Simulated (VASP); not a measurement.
# Na (P6_3/mmc) in VASP: a series of runs, part 2 of 2

VASP 6.6.1. Earlier steps stand in the parts before.

## (3) Electric field gradients, PBE

INCAR reads:

```
PREC = Accurate
ENCUT = 520
EDIFF = 1E-8
ISMEAR = -1
SIGMA = 0.05
LREAL = F
LASPH = T
NELM = 60
ALGO = Normal
ISIF = 2
LWAVE = F
LCHARG = F
GGA = PE
LEFG = T
NBANDS = 14
```

KPOINTS reads:

```
Automatic mesh
0
Gamma
  13 13 7
```

POSCAR reads:

```
Na
1.0
    3.7670009976      0.0000000000      0.0000000000
   -1.8835004988      3.2623185600      0.0000000000
    0.0000000000      0.0000000000      6.1540000000
Na
2
Direct
    0.3333333333      0.6666666667      0.2500000000
    0.6666666667      0.3333333333      0.7500000000
```

Potentials or basis: VASP PAW PBE potentials, release 64 (Na_pv).

Command:

```console
cat potpaw_PBE.64/Na_pv/POTCAR > POTCAR
mpirun -np 1 vasp_std > vasp.out
```

OUTCAR:

```text
PREC = Accurate
   ENCUT = 520
   EDIFF = 1E-8
   ISMEAR = -1
   LREAL = F
   LASPH = T
   NELM = 60
   ISIF = 2
   GGA = PE

 ion  position               nearest neighbor table
   1  0.333  0.667  0.250-
   2  0.667  0.333  0.750-

  LATTYP: Found a hexagonal cell.
 ALAT       =     3.7670009976
 C/A-ratio  =     1.6336603054

  Lattice vectors:

 A1 = (   3.7670009976,   0.0000000000,   0.0000000000)
 A2 = (  -1.8835004988,   3.2623185600,   0.0000000000)
 A3 = (   0.0000000000,   0.0000000000,   6.1540000000)

Analysis of symmetry for initial positions (statically):
=====================================================================
 Subroutine PRICEL returns:
 Original cell was already a primitive cell.

 Routine SETGRP: Setting up the symmetry group for a
 hexagonal supercell.

 Subroutine GETGRP returns: Found 24 space group operations
 (whereof 12 operations were pure point group operations)
 out of a pool of 24 trial point group operations.

The static configuration has the point symmetry D_3d.
 The point group associated with its full space group is D_6h.

Analysis of symmetry for dynamics (positions and initial velocities):
=====================================================================
 Subroutine PRICEL returns:
 Original cell was already a primitive cell.

 Routine SETGRP: Setting up the symmetry group for a
 hexagonal supercell.

 Subroutine GETGRP returns: Found 24 space group operations
 (whereof 12 operations were pure point group operations)
 out of a pool of 24 trial point group operations.

[... 552 lines left out ...]
      4     -24.6457      2.00000
      5     -24.6409      2.00000
      6     -24.6409      2.00000
      7      -2.5372      2.00000
      8       0.2926      0.74312
      9       2.5233      0.00000
     10       6.9762      0.00000
     11       8.8214      0.00000
     12       8.9071      0.00000
     13       9.7111      0.00000
     14      10.6951      0.00000

 [... further k-points ...]

------------------------ aborting loop because EDIFF is reached ----------------------------------------

  FORCE on cell =-STRESS in cart. coord.  units (eV):
  Direction    XX          YY          ZZ          XY          YZ          ZX
  --------------------------------------------------------------------------------------
  -------------------------------------------------------------------------------------
  Total       -0.0896716     -0.0896716     -0.0322958      0.0000000     -0.0000000      0.0000000
  in kB       -1.8997034     -1.8997034     -0.6841912      0.0000000     -0.0000000      0.0000000
  external PRESSURE =      -1.4945326 kB  Pullay stress =       0.0000000 kB

 VOLUME and BASIS-vectors are now :
 -----------------------------------------------------------------------------
  energy-cutoff  :      520.00
  volume of cell :       75.63
      direct lattice vectors                 reciprocal lattice vectors
     3.767000998  0.000000000  0.000000000     0.265463163  0.153265229  0.000000000
    -1.883500499  3.262318560  0.000000000     0.000000000  0.306530457  0.000000000
     0.000000000  0.000000000  6.154000000     0.000000000  0.000000000  0.162495938

 POSITION                                       TOTAL-FORCE (eV/Angst)
 -----------------------------------------------------------------------------------
     -0.00000      2.17488      1.53850         0.000000     -0.000000      0.000000
      1.88350      1.08744      4.61550        -0.000000      0.000000      0.000000
 -----------------------------------------------------------------------------------
    total drift:                                0.000000     -0.000000      0.000000

  FREE ENERGIE OF THE ION-ELECTRON SYSTEM (eV)
  ---------------------------------------------------
  free  energy   TOTEN  =        -2.6250795635 eV

  energy  without entropy=       -2.6172166413  energy(sigma->0) =       -2.62114810

 Electric field gradients (V/A^2)
---------------------------------------------------------------------
 ion       V_xx      V_yy      V_zz      V_xy      V_xz      V_yz
---------------------------------------------------------------------
   1       0.127     0.130    -0.257     0.002    -0.000     0.000
   2       0.127     0.130    -0.257     0.002     0.000    -0.000
---------------------------------------------------------------------

 Electric field gradients after diagonalization (V/A^2)
 (convention: |V_zz| > |V_xx| > |V_yy|)
----------------------------------------------------------------------
 ion       V_xx      V_yy      V_zz     asymmetry (V_yy - V_xx)/ V_zz
----------------------------------------------------------------------
   1       0.131     0.126    -0.257       0.018
   2       0.131     0.126    -0.257       0.018
----------------------------------------------------------------------

           NMR quadrupolar parameters

 Cq : quadrupolar parameter    Cq=e*Q*V_zz/h
 eta: asymmetry parameters     (V_yy - V_xx)/ V_zz
 Q  : nuclear electric quadrupole moment in mb (millibarn)
----------------------------------------------------------------------
 ion       Cq(MHz)       eta       Q (mb)
----------------------------------------------------------------------
   1      -0.001       0.018       1.000
   2      -0.001       0.018       1.000
----------------------------------------------------------------------
```

OSZICAR:

```text
N       E                     dE             d eps       ncg     rms          rms(c)
DAV:   1     0.991002500841E+02    0.99100E+02   -0.76378E+03  2352   0.956E+02
DAV:   2     0.132977896619E+01   -0.97770E+02   -0.96784E+02  2442   0.271E+02
DAV:   3    -0.257117266279E+01   -0.39010E+01   -0.38971E+01  2988   0.624E+01
DAV:   4    -0.262513206575E+01   -0.53959E-01   -0.53957E-01  2658   0.793E+00
DAV:   5    -0.262634708370E+01   -0.12150E-02   -0.12150E-02  2996   0.122E+00    0.284E-01
DAV:   6    -0.262562832668E+01    0.71876E-03   -0.10152E-03  2892   0.395E-01    0.191E-01
DAV:   7    -0.262509703925E+01    0.53129E-03   -0.17797E-03  3290   0.454E-01    0.225E-02
DAV:   8    -0.262507959681E+01    0.17442E-04   -0.12233E-04  3024   0.189E-01    0.392E-03
DAV:   9    -0.262507963664E+01   -0.39828E-07   -0.20363E-06  2892   0.220E-02    0.184E-03
DAV:  10    -0.262507955438E+01    0.82257E-07   -0.21992E-07  2754   0.501E-03    0.196E-04
DAV:  11    -0.262507956353E+01   -0.91484E-08   -0.49117E-09  2130   0.875E-04
   1 F= -.26250796E+01 E0= -.26211481E+01  d E =-.786292E-02
```

Run time: 26 s. Hardware: 1 thread of AMD EPYC 9R45 (Zen 5), shared host; peak memory 0.18 GiB.

What came out:

```
Free energy                             : -2.6251 eV
Pressure                                : -0.1 GPa
Band gap on the k mesh                  : zero (bands 7 and 8 overlap by 3.34 eV)
Largest electric field gradient by atom : Na -0.26 V/Å²
```

Levels at points of the mesh, in eV from the Fermi level:
```csv
k point,band 3,band 4,band 5,band 6,band 7,band 8,band 9,band 10,band 11,band 12
"(0.00, 0.00, 0.00)",-24.91,-24.91,-24.91,-24.91,-3.23,0.56,0.94,9.88,9.88,10.22
```

Caveat: without QUAD_EFG the Cq values of the log hold for a quadrupole moment of 1 mb, not for the nuclei.

## (4) Electric field gradients, PBE

INCAR reads:

```
  ALGO = Normal
  EDIFF = 1E-8
  ENCUT = 520
  GGA = PE
  ISIF = 2
  ISMEAR = -1
  LASPH = True
  LCHARG = False
  LEFG = True
  LREAL = False
  LWAVE = False
  NBANDS = 14
  NELM = 60
  PREC = Accurate
  SIGMA = 0.05
```

KPOINTS reads:

```
k-points
0
Gamma
  13 13 7
```

POSCAR is that of step 3.

Potentials or basis: VASP PAW PBE potentials, release 64 (Na_pv).

Command:

```console
cat potpaw_PBE.64/Na_pv/POTCAR > POTCAR
mpirun -np 1 vasp_std > vasp.out
```

OUTCAR:

```text
EDIFF = 1E-8
   ENCUT = 520
   GGA = PE
   ISIF = 2
   ISMEAR = -1
   LASPH = True
   LREAL = False
   NELM = 60
   PREC = Accurate

 ion  position               nearest neighbor table
   1  0.333  0.667  0.250-
   2  0.667  0.333  0.750-

  LATTYP: Found a hexagonal cell.
 ALAT       =     3.7670009976
 C/A-ratio  =     1.6336603054

  Lattice vectors:

 A1 = (   3.7670009976,   0.0000000000,   0.0000000000)
 A2 = (  -1.8835004988,   3.2623185600,   0.0000000000)
 A3 = (   0.0000000000,   0.0000000000,   6.1540000000)
[... 619 lines left out ...]

  FREE ENERGIE OF THE ION-ELECTRON SYSTEM (eV)
  ---------------------------------------------------
  free  energy   TOTEN  =        -2.6250795635 eV

  energy  without entropy=       -2.6172166413  energy(sigma->0) =       -2.62114810

 Electric field gradients (V/A^2)
---------------------------------------------------------------------
 ion       V_xx      V_yy      V_zz      V_xy      V_xz      V_yz
---------------------------------------------------------------------
   1       0.127     0.130    -0.257     0.002    -0.000     0.000
   2       0.127     0.130    -0.257     0.002     0.000    -0.000
---------------------------------------------------------------------

 Electric field gradients after diagonalization (V/A^2)
 (convention: |V_zz| > |V_xx| > |V_yy|)
----------------------------------------------------------------------
 ion       V_xx      V_yy      V_zz     asymmetry (V_yy - V_xx)/ V_zz
----------------------------------------------------------------------
   1       0.131     0.126    -0.257       0.018
   2       0.131     0.126    -0.257       0.018
----------------------------------------------------------------------

           NMR quadrupolar parameters

 Cq : quadrupolar parameter    Cq=e*Q*V_zz/h
 eta: asymmetry parameters     (V_yy - V_xx)/ V_zz
 Q  : nuclear electric quadrupole moment in mb (millibarn)
----------------------------------------------------------------------
 ion       Cq(MHz)       eta       Q (mb)
----------------------------------------------------------------------
   1      -0.001       0.018       1.000
   2      -0.001       0.018       1.000
----------------------------------------------------------------------
```

stdout:

```text
POSCAR found type information on POSCAR Na
 POSCAR found :  1 types and       2 ions
 scaLAPACK will be used
 LDA part: xc-table for (Slater+PW92), standard interpolation
 POSCAR, INCAR and KPOINTS ok, starting setup
 FFT: planning ... GRIDC
 FFT: planning ... GRID_SOFT
 FFT: planning ... GRID
 WAVECAR not read
 entering main loop
ion   1

ion   2
```

Run time: 47 s. Hardware: 1 thread of Oxide Virtual Turin-like, shared host; peak memory 0.18 GiB.

Results:

* Free energy: -2.6251 eV
* Pressure: -0.1 GPa
* Band gap on the k mesh: zero (bands 7 and 8 overlap by 3.34 eV)
* Largest electric field gradient by atom: Na -0.26 V/Å²

Levels at points of the mesh, in eV from the Fermi level:
| k point | band 3 | band 4 | band 5 | band 6 | band 7 | band 8 | band 9 | band 10 | band 11 | band 12 |
| --- | --- | --- | --- | --- | --- | --- | --- | --- | --- | --- |
| (0.00, 0.00, 0.00) | -24.91 | -24.91 | -24.91 | -24.91 | -3.23 | 0.56 | 0.94 | 9.88 | 9.88 | 10.22 |

Caveat: without QUAD_EFG the Cq values of the log hold for a quadrupole moment of 1 mb, not for the nuclei.
